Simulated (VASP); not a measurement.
Here is a VASP 6.6.1 calculation.

File INCAR:

```
  PREC = Accurate
  ENCUT = 600
  EDIFF = 1E-7
  ISMEAR = 0
  SIGMA = 0.1
  LREAL = False
  LASPH = True
  NELM = 60
  ALGO = Normal
  ISIF = 3
  LWAVE = False
  LCHARG = False
  GGA = PE
  IBRION = 2
  NSW = 100
  EDIFFG = -0.01
```

KPOINTS

```
regular mesh
0
Gamma
  14 14 14
```

File POSCAR:

```
B2AsH2
1.0
    0.0000000000      2.7742074112      4.9687208742
    1.5826844576      0.0000000000      4.9687208742
    1.5826844576      2.7742074112      0.0000000000
B H As
2 2 1
Direct
    0.7500000000      0.7500000000      0.7500000000
    0.2500000000      0.2500000000      0.2500000000
    0.2940674569      0.2940674569      0.7059325431
    0.7059325431      0.7059325431      0.2940674569
    0.0000000000      0.0000000000      0.0000000000
```

Potentials or basis: VASP PAW PBE potentials, release 64 (B, H, As).

Command:

```console
$ cat potpaw_PBE.64/B/POTCAR potpaw_PBE.64/H/POTCAR potpaw_PBE.64/As/POTCAR > POTCAR
$ mpirun -np 1 vasp_std > vasp.out
```

Problem. What does it give for the band gap on the k mesh?

Solution. Zero (an odd number of electrons rules out a gap without spin polarisation).

Problem. What does it give for the relaxed cell?

Solution. a = 5.837 Å, b = 5.367 Å, c = 3.194 Å, α = 81.72°, β = 65.49°, γ = 32.79°.

Problem. Predict the relaxed volume.

Solution. 8.97 Å³/atom.

Problem. Estimate the space group after relaxing (to 0.1 Å).

Solution. Fmmm (No. 69).

Step by step:
| step | energy change (eV) | largest force (eV/Å) | pressure (GPa) | volume (Å³) |
| --- | --- | --- | --- | --- |
| 1 | 0.0000 | 0.0195 | 0.42 | 43.63 |
| 2 | -0.0039 | 0.0058 | 0.71 | 43.78 |
| 3 | -0.0046 | 0.0050 | 0.91 | 43.87 |
| 4 | -0.0059 | 0.0172 | 0.00 | 44.29 |
| 5 | -0.0059 | 0.0185 | -0.09 | 44.34 |
| 6 | -0.0063 | 0.0189 | -0.07 | 44.39 |
| 7 | -0.0073 | 0.0195 | -0.01 | 44.54 |
| 8 | -0.0078 | 0.0135 | 0.12 | 44.84 |
| 9 | -0.0078 | 0.0157 | 0.09 | 44.78 |
| 10 | -0.0078 | 0.0128 | -0.25 | 44.90 |
| 11 | -0.0078 | 0.0145 | -0.05 | 44.83 |
| 12 | -0.0079 | 0.0102 | -0.02 | 44.84 |
| 13 | -0.0080 | 0.0005 | 0.05 | 44.86 |

Caveat: an odd number of electrons without spin polarisation forces a metal; a magnetic or distorted state may lie lower.

The PBE cell relaxation behind this (5 atoms in its input) took 54 min (wall time) on one MPI rank of Intel Xeon 8259CL. The host was shared with other jobs, which can slow a run.
